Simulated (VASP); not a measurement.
Set up this calculation in VASP 6.6.1, as the native input.

```yaml
Task: single point
Functional: PBE
Potentials_or_basis: VASP PAW PBE potentials, release 64 (Si)
Cutoff: 500 eV
k_mesh: 6 × 6 × 4
Occupations: gaussian, width 0.1 eV
Spin: no spin polarisation
Dipole_correction: no
Further_INCAR_settings: ALGO = Normal; EDIFF = 1e-06; NBANDS = 16
```

The structure of Si lies in POSCAR:

```
Si
1.0
    3.8678263150      0.0000000000      0.0000000000
    0.0000000000      3.8678263150      0.0000000000
    0.0000000000      0.0000000000      5.4699324168
Si
4
Direct
    0.0000000000      0.0000000000      0.0000000000
    0.0000000000      0.5000000000      0.2500000000
    0.5000000000      0.5000000000      0.5000000000
    0.5000000000      1.0000000000      0.7500000000
```

One way to write it, as run:

INCAR

```
PREC = Accurate
ENCUT = 500
EDIFF = 1E-6
ISMEAR = 0
SIGMA = 0.1
LREAL = False
LASPH = True
NELM = 120
ALGO = Normal
ISIF = 2
LWAVE = False
LCHARG = True
GGA = PE
LELF = True
LVHAR = True
NBANDS = 16
GGA_COMPAT = False
```

KPOINTS

```
Automatic mesh
0
Gamma
  6 6 4
```

Potentials or basis: VASP PAW PBE potentials, release 64 (Si).

The run is started by

```bash
$ cat potpaw_PBE.64/Si/POTCAR > POTCAR
$ mpirun -np 1 vasp_std > vasp.out
```

It gave:

- Pressure: 0.0 GPa
- Band gap on the k mesh: 0.65 eV

Wall time 16 s on 1 thread of Intel Xeon 8481C, on a shared host, peak memory 0.18 GiB.
